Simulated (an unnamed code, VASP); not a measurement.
# FeGe in VASP and in the unnamed code

```
CELL_PARAMETERS angstrom
4.34438 0.00000 0.00000
0.00000 4.34438 0.00000
0.00000 0.00000 4.34438
ATOMIC_POSITIONS crystal
Fe 0.14129 0.14129 0.14129
Fe 0.35871 0.85871 0.64129
Fe 0.64129 0.35871 0.85871
Fe 0.85871 0.64129 0.35871
Ge 0.84158 0.84158 0.84158
Ge 0.65842 0.15842 0.34158
Ge 0.34158 0.65842 0.15842
Ge 0.15842 0.34158 0.65842
```

Alike in both runs: functional PBE; k mesh 10 × 10 × 10; occupations gaussian, width 0.03 eV; no spin polarisation.

The unnamed code relaxed the structure, and its values are those at the end. VASP's run is a single point on that final structure, the one shown.

|  | VASP | unnamed code |
| --- | --- | --- |
| version | VASP 6.6.1 | unnamed code |
| potentials or method | VASP PAW PBE potentials, release 64 (Fe, Ge_d) | scalar-relativistic, plane waves, PAW |
| plane-wave cutoff (eV) | 520 | 500 |
| valence electrons in the cell | 88 | 120 |

VASP gave:

* gap on the k mesh at the Fermi level (eV): 0.10
* least direct gap on the mesh (eV): 0.14
* rms of the force components (eV/Å): 0.016

**Question.** Estimate the unnamed code's values.

**Answer.** gap on the k mesh at the Fermi level (eV): 0.10; least direct gap on the mesh (eV): 0.14; rms of the force components (eV/Å): 0.000.

The functional is the same, so the differences come from potentials, cutoffs and numerics. VASP's potentials hold 88 valence electrons a cell and the unnamed code's 120, so a difference there can come from the potentials and not from the codes. The unnamed code's warnings: stress scf threshold loose.

Run times:

- unnamed code: 78 s of wall time on 4 threads of an Arm Neoverse V1, started by `dft run input.yaml --threads 4 --pin off --max-ram 10240MiB --backend cpu --events-out ev --progress --plain --runs-dir out`.

Each run was timed once on a shared host, so it is rough. The unnamed code's time covers its whole relaxation, of 5 steps. The unnamed code was a development build. These times show the scale of the cost.
